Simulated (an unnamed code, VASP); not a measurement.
**Two plane-wave programs on WSeS**

File INCAR:

```
ALGO = Normal
DIPOL = 0.5 0.5 0.627
EDIFF = 1E-6
ENCUT = 400
GGA = PS
GGA_COMPAT = False
IDIPOL = 3
ISIF = 2
ISMEAR = 0
LASPH = True
LCHARG = True
LDIPOL = True
LELF = True
LREAL = False
LVACPOTAV = True
LVHAR = True
LWAVE = False
NBANDS = 20
NELM = 120
NELMDL = -8
PREC = Accurate
SIGMA = 0.04
```

Contents of KPOINTS:

```
k-points
0
Gamma
  12 12 1
```

POSCAR

```
WSeS
1.0
    3.2015153608      0.0000000000      0.0000000000
   -1.6007576804      2.7725936331      0.0000000000
    0.0000000000      0.0000000000     24.5400000000
S W Se
1 1 1
Direct
    0.3333333333      0.6666666667      0.5619329863
    0.6666666667      0.3333333333      0.6247568100
    0.3333333333      0.6666666667      0.6943913886
```

Input for the unnamed code:

```yaml
crystal:
  lattice:
    - [3.2015153608, 0.0, 0.0]
    - [-1.6007576804, 2.7725936331, 0.0]
    - [0.0, 0.0, 24.54]
  atoms:
    - { symbol: S, position: [0.3333333333, 0.6666666667, 0.5619329863] }
    - { symbol: W, position: [0.6666666667, 0.3333333333, 0.62475681] }
    - { symbol: Se, position: [0.3333333333, 0.6666666667, 0.6943913886] }
basis:
  ecutwfc: 420
kpoints:
  mp_grid: { grid: [12, 12, 1] }
hamiltonian:
  xc: pbesol
  pseudopotentials: { kind: paw, paw: { folder: soft_1 } }
scf:
  occupations: { method: gaussian, width: 0.04 }
  n_extra_bands: 7
  max_iter: 160
output:
  forces: true
  eigenvalues: true
  write_density: true
  write_potential: true
  elf: true
  volumetric_format: npy
efield:
  axis: 3
  dipole_correction: true
```

Alike in both runs: task single point; functional PBEsol; k mesh 12 × 12 × 1; occupations gaussian, width 0.04 eV; no spin polarisation.

```csv
,VASP,unnamed code
version,VASP 6.6.1,unnamed code
potentials or method,"VASP PAW PBE potentials, release 64 (S, W_sv, Se), cutoff 400 eV","scalar-relativistic, plane waves, PAW"
valence electrons in the cell,26,36
```

```csv
,VASP,unnamed code,unnamed code less VASP
gap on the k mesh at the Fermi level (eV),1.81,1.81,-0.001
least direct gap on the mesh (eV),1.86,1.86,+0.001
rms of the force components (eV/Å),0.055,0.049,-0.0062
```

VASP's potentials were made for PBE, not for PBEsol, and the unnamed code warns of the same on its side. Atom by atom the forces differ by 0.026 eV/Å (rms over components). VASP's potentials hold 26 valence electrons a cell and the unnamed code's 36, so a difference there can come from the potentials and not from the codes. The unnamed code's warnings: xc potential rough in thin density.

Neither program's run includes spin-orbit coupling.

Time and hardware:

|  | unnamed code | VASP |
| --- | --- | --- |
| wall time | 4.1 s | not given |
| run on | 2 threads | 1 core |
| processor | Intel Xeon 6975P-C (Granite Rapids) | Intel Xeon Platinum 8259CL (Skylake/Cascade Lake) |
| launch command | `dft run input.yaml --threads 2 --pin off --max-ram 5120MiB --backend cpu --events-out ev --progress --plain --runs-dir out` | `mpirun -np 1 vasp_std > vasp.out` |

Each run was timed once on a host shared with other jobs, which can slow it. A time includes anything else that the run computed. The unnamed code was a development build.
